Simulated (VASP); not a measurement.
**CuO2: relaxation of cell and atoms with PBE+D3(BJ)**

CuO2:

```
Cu O
1.0
     2.35280    0.00000    0.00000
     0.00000    2.37308    0.00000
     0.00000    0.00000    7.26780
Cu O
1 2
Direct
  0.00000 0.50000 0.00000
  0.00000 0.50000 0.41615
  0.00000 0.50000 0.58385
```

| Quantity | Value |
| --- | --- |
| Program | VASP 6.6.1 |
| Task | relaxation of cell and atoms |
| Functional | PBE |
| Dispersion | D3(BJ) |
| Potentials or basis | VASP PAW PBE potentials, release 64 (Cu, O) |
| Cutoff | 600 eV |
| k mesh | 18 × 18 × 6 |
| Occupations | gaussian, width 0.1 eV |
| Spin | no spin polarisation |
| Dipole correction | no |
| Further INCAR settings | ALGO = Normal; EDIFF = 1e-06; IBRION = 2; EDIFFG = -0.005; NSW = 100; ISIF = 3 |

```json
{"Relaxed volume": "13.14 Å³/atom", "Relaxed cell": "a = 2.368 Å, b = 2.368 Å, c = 7.032 Å, α = 90.00°, β = 90.00°, γ = 90.00°", "Space group after relaxing (to 0.1 Å)": "P4/mmm (No. 123)", "Energy gained by relaxing": "4.5 meV/atom", "Ionic steps": "75", "Pressure after relaxing": "0.0 GPa", "Band gap on the k mesh": "zero (an odd number of electrons rules out a gap without spin polarisation)", "Dispersion energy per atom": "-0.157 eV"}
```

Stress tensor (GPa, compression positive):
```
 0.03  0.00  0.00
 0.00  0.03  0.00
 0.00  0.00 -0.05
```

The path:
```csv
step,energy change (eV),largest force (eV/Å),pressure (GPa),volume (Å³)
1,0.0000,1.1733,1.66,40.58
3,-0.0088,0.1376,-0.37,40.67
5,-0.0090,0.0205,-0.19,40.66
7,-0.0100,0.0409,0.11,40.59
9,-0.0105,0.0571,-0.19,40.40
11,-0.0111,0.1586,-0.47,40.35
13,-0.0112,0.1774,-0.45,40.32
15,-0.0118,0.1626,-0.16,40.17
17,-0.0134,0.0731,-0.05,39.55
19,-0.0135,0.0211,-0.11,39.57
21,-0.0135,0.0016,0.02,39.57
23,-0.0135,0.0004,-0.13,39.57
25,-0.0135,0.0126,-0.11,39.58
27,-0.0135,0.0000,-0.13,39.57
29,-0.0135,0.0122,-0.15,39.56
31,-0.0135,0.0436,-0.12,39.52
33,-0.0135,0.0323,-0.18,39.52
35,-0.0136,0.0290,-0.10,39.49
37,-0.0136,0.0211,-0.05,39.44
39,-0.0136,0.0001,0.01,39.41
41,-0.0136,0.0301,0.05,39.42
43,-0.0136,0.0132,0.36,39.41
45,-0.0136,0.0154,0.07,39.41
47,-0.0136,0.0110,-0.02,39.43
49,-0.0136,0.0084,-0.03,39.44
51,-0.0136,0.0155,-0.08,39.43
53,-0.0136,0.0277,-0.16,39.43
55,-0.0136,0.0276,-0.13,39.43
57,-0.0136,0.0286,-0.09,39.43
59,-0.0136,0.0286,-0.09,39.43
61,-0.0136,0.0263,-0.08,39.43
63,-0.0136,0.0191,-0.03,39.42
65,-0.0136,0.0102,0.21,39.42
67,-0.0136,0.0021,-0.03,39.42
69,-0.0136,0.0025,-0.08,39.42
71,-0.0136,0.0016,-0.01,39.42
73,-0.0136,0.0013,0.07,39.42
75,-0.0136,0.0018,0.01,39.42
```

Final structure:
```xyz
3
Lattice="2.3678 0.0000 0.0000 0.0000 2.3676 0.0000 0.0000 0.0000 7.0323" Properties=species:S:1:pos:R:3 pbc="T T T"
Cu    0.0000    1.1838    0.0000
O     0.0000    1.1838    2.8981
O     0.0000    1.1838    4.1342
```

Levels at points of the mesh, in eV from the Fermi level:
| k point | band 9 | band 10 | band 11 | band 12 | band 13 | band 14 |
| --- | --- | --- | --- | --- | --- | --- |
| (0.00, 0.00, 0.00) | -0.75 | -0.75 | -0.54 | 1.40 | 1.40 | 1.81 |
| (0.50, 0.00, 0.00) | -1.33 | -0.92 | -0.63 | 1.43 | 1.74 | 4.59 |
| (0.00, 0.50, 0.00) | -1.33 | -0.92 | -0.63 | 1.44 | 1.74 | 4.59 |
| (0.50, 0.50, 0.00) | -1.17 | -1.17 | -0.74 | 0.04 | 7.41 | 7.41 |
| (0.00, 0.00, 0.50) | -0.74 | -0.74 | -0.54 | 1.40 | 1.40 | 2.69 |
| (0.50, 0.00, 0.50) | -1.33 | -1.00 | -0.63 | 1.56 | 1.73 | 4.30 |
| (0.00, 0.50, 0.50) | -1.33 | -1.00 | -0.63 | 1.56 | 1.73 | 4.31 |
| (0.50, 0.50, 0.50) | -1.23 | -1.23 | -0.77 | 0.04 | 7.47 | 7.47 |

Run time: 55 min on 1 thread of Intel(R) Xeon(R) 6975P-C (Granite Rapids), with other jobs on the host, peak memory 0.49 GiB.

Caveat: the standard files for N, O and F lose accuracy on very short bonds; an odd number of electrons without spin polarisation forces a metal; a magnetic or distorted state may lie lower; semilocal functionals often make such compounds metallic where correlation or magnetic order opens a gap, which also shifts bond lengths. With open d or f shells a metallic result of PBE can be an artefact of self-interaction; +U or a hybrid may open a gap.
